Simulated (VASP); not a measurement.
ZrC:

```
CELL_PARAMETERS angstrom
3.42571 0.00000 0.00000
-1.71285 2.96675 0.00000
0.00000 0.00000 13.12829
ATOMIC_POSITIONS crystal
Zr 0.66667 0.33333 0.87715
Zr 0.33333 0.66667 0.12285
Zr 0.33333 0.66667 0.37715
Zr 0.66667 0.33333 0.62285
C 0.00000 0.00000 0.00000
C 0.00000 0.00000 0.50000
C 0.66667 0.33333 0.25000
C 0.33333 0.66667 0.75000
```

The cell was generated, and may not be a known phase.

| Quantity | Value |
| --- | --- |
| Program | VASP 6.6.1 |
| Task | relaxation of cell and atoms |
| Functional | PBE |
| Potentials or basis | VASP PAW PBE potentials, release 64 (Zr_sv, C) |
| Cutoff | 600 eV |
| k mesh | 6 × 6 × 2 |
| Occupations | gaussian, width 0.1 eV |
| Spin | no spin polarisation |

At the start: pressure -29.1 GPa; volume 16.68 Å³/atom.

Problem. Where does the relaxation end?

Solution. Over 10 steps the energy falls by 492.9 meV/atom and the volume is 13.50 Å³/atom (-19.0 %); space group P6_3/mmc (No. 194, to 0.1 Å) before and after.

The path:
```csv
step,energy change (eV),largest force (eV/Å),pressure (GPa),volume (Å³)
1,0.0000,0.7380,-29.06,133.43
2,3.2008,0.5614,97.04,82.11
3,-3.7768,1.0076,-2.39,108.97
4,-3.8197,1.0201,1.32,107.09
5,-3.8221,1.0240,2.40,106.58
6,-3.9323,0.3007,-0.14,108.20
7,-3.9427,0.0089,0.36,107.83
8,-3.9427,0.0111,0.34,107.86
9,-3.9426,0.0059,-0.45,108.24
10,-3.9429,0.0087,-0.03,108.03
```

Final structure:
```
Zr C
1.0
     3.31213    0.00000    0.00000
    -1.65607    2.86839    0.00000
     0.00000    0.00000   11.37140
Zr C
4 4
Direct
  0.66667 0.33333 0.88104
  0.33333 0.66667 0.11896
  0.33333 0.66667 0.38104
  0.66667 0.33333 0.61896
  0.00000 0.00000 0.00000
  0.00000 0.00000 0.50000
  0.66667 0.33333 0.25000
  0.33333 0.66667 0.75000
```

Caveat: the volume moved by over 15 % at a fixed basis, so the end points are rough.

Time and hardware: the PBE cell relaxation behind this (8 atoms in its input) needed 15 min of wall time on one MPI rank of Intel Xeon Platinum 8488C (Sapphire Rapids). Launch command: `mpirun -np 1 vasp_std > vasp.out`. The host was shared, so the time is rough.
